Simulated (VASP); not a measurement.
Here is a VASP 6.6.1 calculation.

The input INCAR:

```
SYSTEM = GaSb
PREC     = Accurate       ! precision mode
ENCUT    = 500            ! plane-wave cutoff, eV
EDIFF    = 1E-6           ! SCF threshold, eV
ISMEAR   = -1             ! smearing method
SIGMA    = 0.02           ! smearing width, eV
LREAL    = .False.        ! projectors in reciprocal space
LASPH    = .True.         ! aspherical terms in the spheres
NELM     = 120            ! most SCF steps
ALGO     = Normal         ! electronic algorithm
ISIF     = 2              ! what is computed and relaxed
LWAVE    = .False.        ! write WAVECAR
LCHARG   = .False.        ! write CHGCAR
GGA      = PE             ! functional
NBANDS   = 16             ! bands
GGA_COMPAT= .False.
```

Contents of KPOINTS:

```
Automatic mesh
0
Gamma
  6 6 6
  0 0 0
```

File POSCAR:

```
GaSb
1.0
    0.0000000000      3.1199955860      3.1199955860
    3.1199955860      0.0000000000      3.1199955860
    3.1199955860      3.1199955860      0.0000000000
Ga Sb
1 1
Direct
    0.0000000000      0.0000000000      0.0000000000
    0.2500000000      0.2500000000      0.2500000000
```

Potentials or basis: VASP PAW PBE potentials, release 64 (Ga_d, Sb).

Command:

```bash
$ cat potpaw_PBE.64/Ga_d/POTCAR potpaw_PBE.64/Sb/POTCAR > POTCAR
$ mpirun -np 1 vasp_std > vasp.out
```

Predict the band gap on the k mesh.

zero (filled and empty bands touch).

What does it give for the pressure?

-0.4 GPa.

Caveat: semilocal functionals underestimate gaps, and a narrow one can read as zero; spin-orbit coupling is left out, which moves the levels of the heavy elements.

The PBE single point behind this (2 atoms in its input) took 24 s on one MPI rank of Intel Xeon (Emerald Rapids). The host was shared with other jobs.
